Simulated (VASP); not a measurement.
The system is SiGe.

```
Ge Si
1.0
     4.18126    0.00000    0.00000
    -2.09063    3.62108    0.00000
     0.00000    0.00000    5.52070
Ge Si
2 2
Direct
  0.33333 0.66667 0.25000
  0.66667 0.33333 0.75000
  0.66667 0.33333 0.25000
  0.33333 0.66667 0.75000
```

Base run:

| Item | Value |
| --- | --- |
| Program | VASP 6.6.1 |
| Functional | PBE |
| Potentials or basis | VASP PAW PBE potentials, release 64 (Ge_d, Si) |
| Cutoff | 500 eV |
| k mesh | 6 × 6 × 4 |
| Occupations | fermi-dirac, width 0.02 eV |
| Spin | no spin polarisation |

Its results: band gap on the k mesh zero (bands 18 and 19 overlap by 2.26 eV); pressure 1.8 GPa.

Question: After a change of settings the same cell gave: band gap on the k mesh zero (bands 18 and 19 overlap by 0.92 eV); pressure 0.3 GPa. Which change was it?
A. functional from PBE to LDA; potentials or basis from VASP PAW PBE potentials, release 64 (Ge_d, Si) to VASP PAW LDA potentials, release 64 (Ge_d, Si)
B. spin from no spin polarisation to collinear spin, zero start; further incar settings from ALGO = Normal; EDIFF = 1e-06; NBANDS = 26 to ALGO = Normal; EDIFF = 1e-06; NBANDS = 30
C. k mesh from 6 × 6 × 4 to 8 × 8 × 1
D. functional from PBE to HSE06; cutoff from 500 eV to 520 eV; k mesh from 6 × 6 × 4 to 6 × 6 × 2

Answer: C.

Caveats: some runs use coarse meshes.

Wall times with 4 atoms in the input: LDA single point, 15 s; PBE single point (6 runs), 9.8 to 35 s each; HSE06 single point (2 runs), 79 s to 67 min each. They ran on one MPI rank of Intel Xeon 6975P-C (Granite Rapids) or Intel Xeon Platinum 8259CL (Skylake/Cascade Lake). Launch command: `mpirun -np 1 vasp_std > vasp.out`. Each time covers all that its run computed. The hosts were shared, so the times are rough.
